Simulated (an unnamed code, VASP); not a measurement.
# Li7Bi: VASP beside the unnamed code

Contents of INCAR:

```
SYSTEM = Li7Bi
PREC = Accurate
ENCUT = 600
EDIFF = 1E-6
ISMEAR = -1
SIGMA = 0.15
LREAL = .FALSE.
LASPH = .TRUE.
NELM = 80
ALGO = Fast
ISIF = 3
LWAVE = .FALSE.
LCHARG = .FALSE.
GGA = PE
IBRION = 2
NSW = 80
EDIFFG = -0.001
```

The input KPOINTS:

```
Automatic mesh
0
G
  8 8 8
  0 0 0
```

File POSCAR:

```
Li7Bi
1.0
    0.0000000000      4.3027546297      4.3027546297
    4.3027546297      0.0000000000      4.3027546297
    4.3027546297      4.3027546297      0.0000000000
Li Bi
7 1
Direct
    0.5000000000      0.0000000000      0.0000000000
    0.0000000000      0.5000000000      0.5000000000
    0.0000000000      0.5000000000      0.0000000000
    0.5000000000      0.0000000000      0.5000000000
    0.0000000000      0.0000000000      0.5000000000
    0.5000000000      0.5000000000      0.0000000000
    0.5000000000      0.5000000000      0.5000000000
    0.0000000000      0.0000000000      0.0000000000
```

Input for the unnamed code:

```yaml
crystal:
  lattice:
    - [0.0, 4.3027546297, 4.3027546297]
    - [4.3027546297, 0.0, 4.3027546297]
    - [4.3027546297, 4.3027546297, 0.0]
  atoms:
    - { symbol: Li, position: [0.5, 0.0, 0.0] }
    - { symbol: Li, position: [0.0, 0.5, 0.5] }
    - { symbol: Li, position: [0.0, 0.5, 0.0] }
    - { symbol: Li, position: [0.5, 0.0, 0.5] }
    - { symbol: Li, position: [0.0, 0.0, 0.5] }
    - { symbol: Li, position: [0.5, 0.5, 0.0] }
    - { symbol: Li, position: [0.5, 0.5, 0.5] }
    - { symbol: Bi, position: [0.0, 0.0, 0.0] }
basis:
  ecutwfc: 420
kpoints:
  mp_grid: { grid: [8, 8, 8] }
hamiltonian:
  xc: pbe
scf:
  occupations: { method: fermi_dirac, width: 0.15 }
output:
  forces: true
  stress: true
  eigenvalues: true
relax:
  adjacent_minimum: "off"
  f_tol: 0.001
  max_steps: 60
  cell: { stress_tol: 0.01 }
```

Alike in both runs: task relaxation of cell and atoms; functional PBE; k mesh 8 × 8 × 8; occupations fermi-dirac, width 0.15 eV; no spin polarisation.

```csv
,VASP,unnamed code
version,VASP 6.6.1,unnamed code
potentials or method,"VASP PAW PBE potentials, release 64 (Li_sv, Bi_d)","scalar-relativistic, plane waves, PAW"
plane-wave cutoff (eV),600,420
valence electrons in the cell,36,36
```

The unnamed code gave:

```
gap on the k mesh at the Fermi level, each at its own relaxed structure (eV)  : none
relaxed volume (Å³/atom)                                                      : 19.99
relaxed length of the cell vector where the two differ most in proportion (Å) : 6.092
```

Task: Estimate VASP's values.

Result: gap on the k mesh at the Fermi level, each at its own relaxed structure (eV): none; relaxed volume (Å³/atom): 19.89; relaxed length of the cell vector where the two differ most in proportion (Å): 6.082.

A gap of «none» marks a metal or a gap that the smearing closes.

Neither program's run includes spin-orbit coupling. Noted on VASP's run: the cutoff is under 1.25 times that of the potentials, so the pressure is a little rough.

Time and hardware:

- unnamed code: 22 s of wall time on 1 thread of an Arm Neoverse V2, started by `dft run input.yaml --threads 1 --pin off --max-ram 2048MiB --backend cpu --events-out ev --progress --plain --runs-dir out`.

Each run was timed once on a shared host, so it is rough. The unnamed code's time covers its whole relaxation, of 3 steps. The unnamed code was a development build.
